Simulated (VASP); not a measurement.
# CrB2 (P6/mmm) in VASP: a series of runs, part 2 of 2

VASP 6.6.1.

**3. Vibrations by perturbation theory, LDA**

This run uses another cell than the first one, of 7.17 Å³/atom.

Input file INCAR:

```
SYSTEM = CrB2
PREC     = Accurate       ! precision mode
ENCUT    = 520            ! plane-wave cutoff, eV
EDIFF    = 1E-8           ! SCF threshold, eV
ISMEAR   = -1             ! smearing method
SIGMA    = 0.15           ! smearing width, eV
LREAL    = .False.        ! projectors in reciprocal space
LASPH    = .True.         ! aspherical terms in the spheres
NELM     = 100            ! most SCF steps
ALGO     = Normal         ! electronic algorithm
ISIF     = 2              ! what is computed and relaxed
LWAVE    = .False.        ! write WAVECAR
LCHARG   = .True.         ! write CHGCAR
GGA      = CA             ! functional
NBANDS   = 16             ! bands
IBRION   = 8              ! ionic algorithm
NSW      = 1              ! ionic steps
```

Input file KPOINTS:

```
Automatic mesh
0
Gamma
  18 18 14
  0 0 0
```

Input file POSCAR:

```
CrB2
1.0
    2.9461135853      0.0000000000      0.0000000000
   -1.4730567926      2.5514092073      0.0000000000
    0.0000000000      0.0000000000      2.8630350355
Cr B
1 2
Direct
    0.0000000000      0.0000000000      0.0000000000
    0.3333333333      0.6666666667      0.5000000000
    0.6666666667      0.3333333333      0.5000000000
```

Potentials or basis: VASP PAW LDA potentials, release 64 (Cr_pv, B).

Started as:

```
$ cat potpaw_LDA.64/Cr_pv/POTCAR potpaw_LDA.64/B/POTCAR > POTCAR
$ mpirun -np 1 vasp_std > vasp.out
```

OUTCAR:

```text
SYSTEM = CrB2
   PREC = Accurate
   ENCUT = 520
   EDIFF = 1E-8
   ISMEAR = -1
   LREAL = .False.
   LASPH = .True.
   NELM = 100
   ISIF = 2
   GGA = CA
   IBRION = 8
   NSW = 1

 ion  position               nearest neighbor table
   1  0.000  0.000  0.000-   2 2.22   3 2.22   2 2.22   3 2.22   2 2.22   2 2.22   3 2.22   3 2.22
                             3 2.22   3 2.22   2 2.22   2 2.22
   2  0.333  0.667  0.500-   3 1.70   3 1.70   3 1.70   1 2.22   1 2.22   1 2.22   1 2.22   1 2.22
                             1 2.22
   3  0.667  0.333  0.500-   2 1.70   2 1.70   2 1.70   1 2.22   1 2.22   1 2.22   1 2.22   1 2.22
                             1 2.22

  LATTYP: Found a hexagonal cell.
 ALAT       =     2.9461135853
 C/A-ratio  =     0.9718006291

  Lattice vectors:

 A1 = (   2.9461135853,   0.0000000000,   0.0000000000)
 A2 = (  -1.4730567926,   2.5514092073,   0.0000000000)
 A3 = (   0.0000000000,   0.0000000000,   2.8630350355)

Analysis of symmetry for initial positions (statically):
=====================================================================
 Subroutine PRICEL returns:
 Original cell was already a primitive cell.

 Routine SETGRP: Setting up the symmetry group for a
 hexagonal supercell.

 Subroutine GETGRP returns: Found 24 space group operations
 (whereof 24 operations were pure point group operations)
 out of a pool of 24 trial point group operations.

The static configuration has the point symmetry D_6h.

Analysis of symmetry for dynamics (positions and initial velocities):
=====================================================================
 Subroutine PRICEL returns:
 Original cell was already a primitive cell.

 Routine SETGRP: Setting up the symmetry group for a
 hexagonal supercell.

 Subroutine GETGRP returns: Found 24 space group operations
 (whereof 24 operations were pure point group operations)
 out of a pool of 24 trial point group operations.

The dynamic configuration has the point symmetry D_6h.

 Subroutine INISYM returns: Found 24 space group operations
 (whereof 24 operations are pure point group operations),
 and found     1 'primitive' translations

----------------------------------------------------------------------------------------

                                     Primitive cell

  volume of cell :      21.5207

  direct lattice vectors                    reciprocal lattice vectors
     2.946113585  0.000000000  0.000000000     0.339430226  0.195970132  0.000000000
    -1.473056793  2.551409207  0.000000000     0.000000000  0.391940265  0.000000000
[... 599 lines left out ...]

 [... further k-points ...]

------------------------ aborting loop because EDIFF is reached ----------------------------------------

  FORCE on cell =-STRESS in cart. coord.  units (eV):
  Direction    XX          YY          ZZ          XY          YZ          ZX
  --------------------------------------------------------------------------------------
  -------------------------------------------------------------------------------------
  Total        0.0817619      0.0817619      0.0488514      0.0000000      0.0000000     -0.0000000
  in kB        6.0870303      6.0870303      3.6369007      0.0000000      0.0000000     -0.0000000
  external PRESSURE =       5.2703205 kB  Pullay stress =       0.0000000 kB

 VOLUME and BASIS-vectors are now :
 -----------------------------------------------------------------------------
  energy-cutoff  :      520.00
  volume of cell :       21.52
      direct lattice vectors                 reciprocal lattice vectors
     2.946113585  0.000000000  0.000000000     0.339430226  0.195970132  0.000000000
    -1.473056793  2.551409207  0.000000000     0.000000000  0.391940265  0.000000000
     0.000000000  0.000000000  2.863035035     0.000000000  0.000000000  0.349279694

 POSITION                                       TOTAL-FORCE (eV/Angst)
 -----------------------------------------------------------------------------------
      0.00000      0.00000      0.00000        -0.000000      0.000000      0.000000
     -0.00000      1.70094      1.43152         0.000000     -0.000000     -0.000000
      1.47306      0.85047      1.43152        -0.000000      0.000000      0.000000
 -----------------------------------------------------------------------------------
    total drift:                               -0.000000      0.000000      0.000000

  FREE ENERGIE OF THE ION-ELECTRON SYSTEM (eV)
  ---------------------------------------------------
  free  energy   TOTEN  =       -26.7931441124 eV

  energy  without entropy=      -26.6262589067  energy(sigma->0) =      -26.70970151

[... ionic steps 2 to 3 ...]

--------------------------------------- Ionic step        4  -------------------------------------------

------------------------ aborting loop because EDIFF is reached ----------------------------------------
[... 11 lines left out ...]
[... ionic steps 8 to 8 ...]

--------------------------------------- Ionic step        9  -------------------------------------------

 Free energy of the ion-electron system (eV)
  ---------------------------------------------------
  ---------------------------------------------------
  free energy    TOTEN  =        -0.04363036 eV

  energy without entropy =       -0.04363030

------------------------ aborting loop because EDIFF is reached ----------------------------------------

 INTERNAL STRAIN TENSOR  FOR ION    2  DIRECTION 3   (eV/Angst):
 -----------------------------------------------------------------------------
     0.00862  0.00000 -0.00000
     0.00000  0.00862 -0.00000
     0.00000  0.00000 -0.02908

 INTERNAL STRAIN TENSOR FOR ION    3 for displacements in x,y,z  (eV/Angst):
          X           Y           Z          XY          YZ          ZX
  --------------------------------------------------------------------------------
  x     0.00000    -0.00000     0.00000     5.96572     0.00000     0.00000
  y     5.96572    -5.96572     0.00000    -0.00000     0.00000     0.00000
  z     0.00000     0.00000     0.00000    -0.00000    -0.00000     0.00000

 SECOND DERIVATIVES (NOT SYMMETRIZED)
 ------------------------------------
               1X          1Y          1Z          2X          2Y          2Z          3X          3Y          3Z
  1X   -11.037453   -0.000000    0.000000    5.518726    0.000000    0.000000    5.518726    0.000000    0.000000
  1Y    -0.000000  -11.037453    0.000000    0.000000    5.518726    0.000000    0.000000    5.518726    0.000000
  1Z    -0.000000    0.000000  -11.545395    0.000000    0.000000    5.772697    0.000000    0.000000    5.772697
  2X     5.497727    0.000000    0.000000  -20.675251   -0.000000    0.000000   15.177524    0.000000    0.000000
  2Y     0.000000    5.497727    0.000000   -0.000000  -20.675251    0.000000    0.000000   15.177524    0.000000
  2Z    -0.000000    0.000000    5.785815   -0.000000    0.000000   -9.036999   -0.000000    0.000000    3.251183
  3X     5.497727    0.000000    0.000000   15.177524    0.000000    0.000000  -20.675251   -0.000000    0.000000
  3Y     0.000000    5.497727    0.000000    0.000000   15.177524    0.000000   -0.000000  -20.675251    0.000000
  3Z    -0.000000    0.000000    5.785815   -0.000000    0.000000    3.251183   -0.000000    0.000000   -9.036999

 Eigenvectors and eigenvalues of the dynamical matrix
 ----------------------------------------------------

   1 f  =   28.469457 THz   178.878875 2PiTHz  949.638870 cm-1   117.740161 meV
             X         Y         Z           dx          dy          dz
      0.000000  0.000000  0.000000     0.000000   -0.000000   -0.000000
     -0.000000  1.700939  1.431518     0.520757    0.478343    0.000000
      1.473057  0.850470  1.431518    -0.520757   -0.478343   -0.000000
[... 43 lines left out ...]
   9 f/i=    0.011532 THz     0.072460 2PiTHz    0.384678 cm-1     0.047694 meV
             X         Y         Z           dx          dy          dz
      0.000000  0.000000  0.000000    -0.821282    0.176063    0.000000
     -0.000000  1.700939  1.431518    -0.375205    0.080435    0.000000
      1.473057  0.850470  1.431518    -0.375205    0.080435    0.000000

--------------------------------------------------------------------------------------------------------

 ELASTIC MODULI CONTR FROM IONIC RELAXATION (kBar)
 Direction    XX          YY          ZZ          XY          YZ          ZX
 --------------------------------------------------------------------------------
 XX        -147.8044    147.8044     -0.0000     -0.0000      0.0000     -0.0000
 YY         147.8044   -147.8044      0.0000     -0.0000     -0.0000      0.0000
 ZZ          -0.0000      0.0000     -0.0000     -0.0000      0.0000     -0.0000
 XY          -0.0000     -0.0000     -0.0000   -147.8044      0.0000     -0.0000
 YZ           0.0000     -0.0000      0.0000      0.0000     -0.0000      0.0000
 ZX          -0.0000      0.0000     -0.0000     -0.0000      0.0000     -0.0000
 --------------------------------------------------------------------------------
```

It took 11 min on 1 thread of Intel Xeon 6975P-C (Granite Rapids), shared host; peak memory 1.1 GiB.

What came out:

```
Highest phonon frequency at Γ : 950 cm⁻¹
```

Phonon frequencies in cm⁻¹ (negative: imaginary):
```csv
q point,frequencies
"(0.000, 0.000, 0.000)",0 0 0 443 443 454 556 950 950
```

Caveat: the run has no spin polarisation. Spin polarisation is off, so any magnetic state and its effect on volume and gap are missing.

**4. Vibrations by perturbation theory, LDA (7.32 Å³/atom)**

This run uses another cell than the first one, of 7.32 Å³/atom.

Input file INCAR:

```
PREC = Accurate ; ENCUT = 520
EDIFF = 1E-8 ; ISMEAR = -1
SIGMA = 0.15 ; LREAL = False
LASPH = True ; NELM = 60
ALGO = Normal ; ISIF = 2
LWAVE = False ; LCHARG = False
GGA = CA ; IBRION = 8
NSW = 1
```

Input file KPOINTS:

```
regular mesh
0
Gamma
  18 18 14
```

Input file POSCAR:

```
CrB2
1.0
    2.9602080952      0.0000000000      0.0000000000
   -1.4801040476      2.5636154110      0.0000000000
    0.0000000000      0.0000000000      2.8925529914
Cr B
1 2
Direct
    0.0000000000      0.0000000000      0.0000000000
    0.3333333333      0.6666666667      0.5000000000
    0.6666666667      0.3333333333      0.5000000000
```

Potentials or basis: VASP PAW LDA potentials, release 64 (Cr_pv, B).

Started as:

```
$ cat potpaw_LDA.64/Cr_pv/POTCAR potpaw_LDA.64/B/POTCAR > POTCAR
$ mpirun -np 1 vasp_std > vasp.out
```

OUTCAR:

```text
PREC = Accurate
   ENCUT = 520
   EDIFF = 1E-8
   ISMEAR = -1
   LREAL = False
   LASPH = True
   NELM = 60
   ISIF = 2
   GGA = CA
   IBRION = 8
   NSW = 1

 ion  position               nearest neighbor table
   1  0.000  0.000  0.000-   2 2.24   3 2.24   2 2.24   3 2.24   3 2.24   3 2.24   2 2.24   2 2.24
                             3 2.24   3 2.24   2 2.24   2 2.24
   2  0.333  0.667  0.500-   3 1.71   3 1.71   3 1.71   1 2.24   1 2.24   1 2.24   1 2.24   1 2.24
                             1 2.24
   3  0.667  0.333  0.500-   2 1.71   2 1.71   2 1.71   1 2.24   1 2.24   1 2.24   1 2.24   1 2.24
                             1 2.24

  LATTYP: Found a hexagonal cell.
 ALAT       =     2.9602080952
 C/A-ratio  =     0.9771451528

  Lattice vectors:

 A1 = (   2.9602080952,   0.0000000000,   0.0000000000)
 A2 = (  -1.4801040476,   2.5636154110,   0.0000000000)
[... 644 lines left out ...]
  x     0.00000     0.00000     0.00000     5.83085     0.00000     0.00000
  y     5.83085    -5.83085    -0.00000     0.00000     0.00000     0.00000
  z     0.00000     0.00000     0.00000     0.00000    -0.00000     0.00000

 SECOND DERIVATIVES (NOT SYMMETRIZED)
 ------------------------------------
               1X          1Y          1Z          2X          2Y          2Z          3X          3Y          3Z
  1X   -10.176508    0.000000    0.000000    5.088254    0.000000    0.000000    5.088254    0.000000    0.000000
  1Y     0.000000  -10.176508    0.000000    0.000000    5.088254    0.000000    0.000000    5.088254    0.000000
  1Z     0.000000   -0.000000  -10.614135    0.000000    0.000000    5.307067    0.000000    0.000000    5.307067
  2X     5.068458    0.000000    0.000000  -19.644565    0.000000    0.000000   14.576107   -0.000000    0.000000
  2Y     0.000000    5.068458    0.000000   -0.000000  -19.644565    0.000000   -0.000000   14.576107    0.000000
  2Z     0.000000    0.000000    5.294516   -0.000000   -0.000000   -8.565848    0.000000    0.000000    3.271333
  3X     5.068458    0.000000    0.000000   14.576107   -0.000000    0.000000  -19.644565    0.000000    0.000000
  3Y     0.000000    5.068458    0.000000   -0.000000   14.576107    0.000000   -0.000000  -19.644565    0.000000
  3Z     0.000000    0.000000    5.294516    0.000000    0.000000    3.271333   -0.000000   -0.000000   -8.565848

 Eigenvectors and eigenvalues of the dynamical matrix
 ----------------------------------------------------

   1 f  =   27.813911 THz   174.759956 2PiTHz  927.772201 cm-1   115.029041 meV
             X         Y         Z           dx          dy          dz
      0.000000  0.000000  0.000000    -0.000000    0.000000   -0.000000
     -0.000000  1.709077  1.446276    -0.000001   -0.707107    0.000000
      1.480104  0.854538  1.446276     0.000001    0.707107    0.000000
[... 43 lines left out ...]
   9 f/i=    0.011323 THz     0.071142 2PiTHz    0.377682 cm-1     0.046827 meV
             X         Y         Z           dx          dy          dz
      0.000000  0.000000  0.000000     0.748355    0.381379   -0.000000
     -0.000000  1.709077  1.446276     0.341903    0.174241   -0.000000
      1.480104  0.854538  1.446276     0.341903    0.174241   -0.000000

--------------------------------------------------------------------------------------------------------

 ELASTIC MODULI CONTR FROM IONIC RELAXATION (kBar)
 Direction    XX          YY          ZZ          XY          YZ          ZX
 --------------------------------------------------------------------------------
 XX        -145.0304    145.0304      0.0000     -0.0000     -0.0000      0.0000
 YY         145.0304   -145.0304     -0.0000      0.0000      0.0000      0.0000
 ZZ           0.0000     -0.0000     -0.0000      0.0000      0.0000      0.0000
 XY          -0.0000      0.0000      0.0000   -145.0304     -0.0000      0.0000
 YZ          -0.0000      0.0000      0.0000     -0.0000     -0.0000      0.0000
 ZX           0.0000      0.0000      0.0000      0.0000      0.0000      0.0000
 --------------------------------------------------------------------------------
```

stdout:

```text
POSCAR found type information on POSCAR CrB
 POSCAR found :  2 types and       3 ions
 scaLAPACK will be used
 LDA part: xc-table for (Slater(with rela. corr.)+CA(PZ))
 , standard interpolation
 POSCAR, INCAR and KPOINTS ok, starting setup
 FFT: planning ... GRIDC
 FFT: planning ... GRID_SOFT
 FFT: planning ... GRID
 WAVECAR not read
 entering main loop
 Linear response reoptimize wavefunctions to high precision
 Linear response DOF=           4
 Linear response progress:
 first order change of Fermi-energy  -0.23545E-02
 force on displaced ion       1 direction 1 : -10.177  -0.000   0.000
 Linear response progress:
 first order change of Fermi-energy   0.19787E-02
 force on displaced ion       1 direction 3 :   0.000   0.000 -10.614
 Linear response progress:
 first order change of Fermi-energy   0.44736E-04
 force on displaced ion       2 direction 1 : -19.645  -0.006   0.000
 Linear response progress:
 first order change of Fermi-energy   0.12040E-03
 force on displaced ion       2 direction 3 :  -0.000   0.000  -8.566
 Linear response finished
```

Wall time 13 min (1 thread of AMD EPYC 9R45 (Zen 5), shared host); peak memory 0.97 GiB.

What came out:

```
Highest phonon frequency at Γ : 928 cm⁻¹
```

Phonon frequencies in cm⁻¹ (negative: imaginary):
```tsv
q point	frequencies
(0.000, 0.000, 0.000)	0 0 0 425 425 434 546 928 928
```

Caveat: the cell stands under pressure or tension, which shifts response properties; the run has no spin polarisation. Spin polarisation is off, so any magnetic state and its effect on volume and gap are missing.

**5. Elastic constants, LDA**

This run uses another cell than the first one, of 7.17 Å³/atom.

Input file INCAR:

```
PREC = Accurate
ENCUT = 600
EDIFF = 1E-8
ISMEAR = -1
SIGMA = 0.15
LREAL = F
LASPH = T
NELM = 80
ALGO = Normal
ISIF = 3
LWAVE = F
LCHARG = F
IBRION = 6
NFREE = 2
POTIM = 0.015
NSW = 1
```

KPOINTS is that of step 4.

Input file POSCAR:

```
CrB2
1.0
    2.9461135843      0.0000000000      0.0000000000
   -1.4730567922      2.5514092064      0.0000000000
    0.0000000000      0.0000000000      2.8630350367
Cr B
1 2
Direct
    0.0000000000      0.0000000000      0.0000000000
    0.3333333333      0.6666666667      0.5000000000
    0.6666666667      0.3333333333      0.5000000000
```

Started as:

```
$ cat potpaw_LDA.64/Cr_pv/POTCAR potpaw_LDA.64/B/POTCAR > POTCAR
$ mpirun -np 1 vasp_std > vasp.out
```

Run time: 46 min. Hardware: 1 thread of Oxide Virtual Turin-like, shared host; peak memory 0.85 GiB.

It converged, with:

- Voigt bulk modulus: 329 GPa
- Highest phonon frequency at Γ: 948 cm⁻¹

Phonon frequencies in cm⁻¹ (negative: imaginary):
```
              q point                    frequencies
(0.000, 0.000, 0.000)  0 0 0 443 443 454 556 948 948
```

Elastic tensor in Voigt notation (GPa, in the Cartesian axes of the cell as first typed):
```
641 205 215   0   0   0
205 641 215   0   0   0
215 215 413   0   0   0
  0   0   0 197   0   0
  0   0   0   0 197   0
  0   0   0   0   0 218
```

Clamped-ion elastic tensor (GPa):
```
656 190 215   0   0   0
190 656 215   0   0   0
215 215 413   0   0   0
  0   0   0 197   0   0
  0   0   0   0 197   0
  0   0   0   0   0 233
```

Caveat: the run has no spin polarisation. Spin polarisation is off, so any magnetic state and its effect on volume and gap are missing.
